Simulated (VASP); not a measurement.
Input of a VASP 6.6.1 run:

The input POSCAR:

```
GaN
1.0
    0.0000000000      2.2658037931      2.2658037931
    2.2489367673      0.0168670258      2.2489367673
    2.2489367673      2.2489367673      0.0168670258
Ga N
1 1
Direct
    0.0000000000      0.0000000000      0.0000000000
    0.7500000000      0.7500000000      0.7500000000
```

File INCAR.step1:

```
PREC     = Accurate       # precision mode
ENCUT    = 1460           # plane-wave cutoff, eV
ISMEAR   = 0              # smearing method
SIGMA    = 0.05           # smearing width, eV
LREAL    = False          # projectors in reciprocal space
LASPH    = True           # aspherical terms in the spheres
NELM     = 120            # most SCF steps
NBANDS   = 16             # bands
GGA      = PE             # functional
ALGO     = Normal         # electronic algorithm
EDIFF    = 1E-5           # SCF threshold, eV
LWAVE    = True           # write WAVECAR
LCHARG   = False          # write CHGCAR
GGA_COMPAT= False
```

Contents of INCAR.step2:

```
PREC     = Accurate       # precision mode
ENCUT    = 1460           # plane-wave cutoff, eV
EDIFF    = 1E-6           # SCF threshold, eV
ISMEAR   = 0              # smearing method
SIGMA    = 0.05           # smearing width, eV
LREAL    = False          # projectors in reciprocal space
LASPH    = True           # aspherical terms in the spheres
NELM     = 120            # most SCF steps
ALGO     = Normal         # electronic algorithm
ISIF     = 2              # what is computed and relaxed
LWAVE    = False          # write WAVECAR
LCHARG   = True           # write CHGCAR
METAGGA  = R2SCAN         # meta-GGA
LMIXTAU  = True         
LELF     = True           # ELF
LVHAR    = True         
NBANDS   = 16             # bands
ISTART   = 1            
GGA_COMPAT= False
```

KPOINTS

```
regular mesh
0
Gamma
  10 10 10
```

Potentials or basis: VASP PAW PBE potentials, release 64 (Ga_d, N_h).

The run is started by

```sh
$ cat potpaw_PBE.64/Ga_d/POTCAR potpaw_PBE.64/N_h/POTCAR > POTCAR
$ cp INCAR.step1 INCAR
$ mpirun -np 1 vasp_std > vasp.out
$ cp INCAR.step2 INCAR
$ mpirun -np 1 vasp_std > vasp.out
```

Q: Predict the pressure.

A: 1.1 GPa.

Q: Predict the largest force.

A: 0.132 eV/Å.

Q: Predict the band gap on the k mesh.

A: 2.12 eV.

Forces on the atoms (eV/Å):
```
Ga  -0.132  0.000  0.000
N    0.132  0.000  0.000
```

Caveat: the cell differs from its parent crystal (strain +0.0150 x Voigt [0, 0, 0, 1, 0, 0]); the PAW data sets were made with another functional, which shifts forces and pressure a little.

Timing: the r2SCAN single point behind this (2 atoms in its input) needed 11 min of wall time on one MPI rank of Intel Xeon Platinum 8488C (Sapphire Rapids). The host was shared with other jobs.
